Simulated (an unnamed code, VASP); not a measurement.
## Two plane-wave programs on Ag

```
Ag
1.0
     3.04888    0.00000    0.00000
    -1.52444    2.64041    0.00000
     0.00000    0.00000    4.74785
Ag
2
Direct
  0.33333 0.66667 0.25000
  0.66667 0.33333 0.75000
```

Change from the starting cell: strain +0.050 along x and y, +0.000 along z, atoms carried along.

Alike in both runs: task single point; functional r2SCAN; k mesh 24 × 24 × 14; occupations gaussian, width 0.15 eV; no spin polarisation.

|  | VASP | unnamed code |
| --- | --- | --- |
| version | VASP 6.6.1 | unnamed code |
| potentials or method | VASP PAW PBE potentials, release 64 (Ag) | scalar-relativistic, plane waves, PAW |
| plane-wave cutoff (eV) | 520 | 500 |
| valence electrons in the cell | 22 | 38 |

VASP gave:

```
gap on the k mesh at the Fermi level (eV)                     : none
pressure (GPa)                                                : -7.4
traceless stress, the component that is largest in VASP (GPa) : 1.89
```

What did the unnamed code give for the same quantities?

gap on the k mesh at the Fermi level (eV): none; pressure (GPa): -7.4; traceless stress, the component that is largest in VASP (GPa): 1.86.

VASP's potentials were made for PBE, not for r2SCAN. A gap of «none» marks a metal or a gap that the smearing closes. VASP's potentials hold 22 valence electrons a cell and the unnamed code's 38, so a difference there can come from the potentials and not from the codes.

How long it took:

- unnamed code: 19 s of wall time on 2 threads of an Arm Neoverse V1, started by `dft run input.yaml --threads 2 --pin off --max-ram 5120MiB --backend cpu --events-out ev --progress --plain --runs-dir out`.

Each time is that of a single run on a host shared with other jobs, which can slow it. A time includes anything else that the run computed. The unnamed code was a development build.
